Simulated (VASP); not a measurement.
Wanted: the native input for a VASP 6.6.1 run.

| Quantity | Value |
| --- | --- |
| Task | single point |
| Functional | PBE |
| Dispersion | D3(BJ) |
| Potentials or basis | VASP PAW PBE potentials, release 64 (Al, N) |
| Cutoff | 520 eV |
| k mesh | 9 × 9 × 1 |
| Occupations | gaussian, width 0.05 eV |
| Spin | no spin polarisation |
| Dipole correction | yes |
| Further INCAR settings | ALGO = Normal; EDIFF = 1e-06; NBANDS = 16; NELMDL = -8 |

The structure of AlN lies in POSCAR:

```
AlN
1.0
    3.1210850460      0.0000000000      0.0000000000
   -1.5605425230      2.7029389372      0.0000000000
    0.0000000000      0.0000000000     17.5000000000
Al N
2 2
Direct
    0.3333333333      0.6666666667      0.2571428571
    0.5000000000      1.3333333333      0.5085714286
    0.6666666667      0.3333333333      0.2571428571
    0.8333333333      1.0000000000      0.5085714286
```

This cell differs from its parent crystal: layers slid over each other.

These files were run (other wordings do the same):

INCAR

```
SYSTEM = AlN
  ALGO = Normal
  DIPOL = 0.5 0.5 0.383
  EDIFF = 1E-6
  ENCUT = 520
  GGA = PE
  GGA_COMPAT = .FALSE.
  IDIPOL = 3
  ISIF = 2
  ISMEAR = 0
  IVDW = 12
  LASPH = .TRUE.
  LCHARG = .FALSE.
  LDIPOL = .TRUE.
  LREAL = .FALSE.
  LWAVE = .FALSE.
  NBANDS = 16
  NELM = 120
  NELMDL = -8
  PREC = Accurate
  SIGMA = 0.05
```

KPOINTS

```
k-points
0
G
  9 9 1
  0 0 0
```

Potentials or basis: VASP PAW PBE potentials, release 64 (Al, N).

Launch:

```bash
$ cat potpaw_PBE.64/Al/POTCAR potpaw_PBE.64/N/POTCAR > POTCAR
$ mpirun -np 1 vasp_std > vasp.out
```

Results of the run:

The largest force is 0.090 eV/Å and the band gap on the k mesh is 2.52 eV (least direct gap 3.24 eV). The dispersion energy per atom is -0.116 eV.

Caveat: the cell differs from its parent crystal (layers slid over each other).

Wall time 2.1 min on 1 thread of Intel(R) Xeon(R) Processor (Emerald Rapids), on a shared host, peak memory 0.3 GiB.
